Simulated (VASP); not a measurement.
Input of a VASP 6.6.1 run:

The input INCAR:

```
SYSTEM = SiSn2Ge3
  ALGO = Normal
  EDIFF = 1E-6
  EDIFFG = -0.04
  ENCUT = 600
  GGA = PE
  IBRION = 2
  ISIF = 3
  ISMEAR = 0
  LASPH = .True.
  LCHARG = .False.
  LREAL = .False.
  LWAVE = .False.
  NELM = 80
  NSW = 90
  PREC = Accurate
  SIGMA = 0.1
```

KPOINTS

```
k-points
0
Gamma
  6 6 4
  0 0 0
```

POSCAR

```
SiSn2Ge3
1.0
    4.8101369918      0.0000000000      0.0000000000
   -2.4050684959      4.1657008306      0.0000000000
    0.0000000000      0.0000000000      6.4867635055
Si Sn Ge
1 2 3
Direct
    0.0000000000      0.0000000000      0.0000000000
    0.3333333333      0.6666666667      0.1676545064
    0.6666666667      0.3333333333      0.8323454936
    0.3333333333      0.6666666667      0.6300831094
    0.6666666667      0.3333333333      0.3699168906
    0.0000000000      0.0000000000      0.5000000000
```

Potentials or basis: VASP PAW PBE potentials, release 64 (Si, Sn_d, Ge_d).

The run is started by

```console
$ cat potpaw_PBE.64/Si/POTCAR potpaw_PBE.64/Sn_d/POTCAR potpaw_PBE.64/Ge_d/POTCAR > POTCAR
$ mpirun -np 1 vasp_std > vasp.out
```

Problem. Predict the relaxed volume.

Solution. 21.82 Å³/atom.

Problem. Estimate the space group after relaxing (to 0.1 Å).

Solution. P-3m1 (No. 164).

Final structure:
```
Si Sn Ge
1.0
     5.07256    0.00000    0.00000
    -2.53628    4.39296    0.00000
     0.00000    0.00000    5.87611
Si Sn Ge
1 2 3
Direct
  0.00000 0.00000 0.00000
  0.33333 0.66667 0.08123
  0.66667 0.33333 0.91877
  0.33333 0.66667 0.55389
  0.66667 0.33333 0.44611
  0.00000 0.00000 0.50000
```

The PBE cell relaxation behind this (6 atoms in its input) took 27 min on one MPI rank of Intel Xeon 6975P-C (Granite Rapids). The host was shared with other jobs.
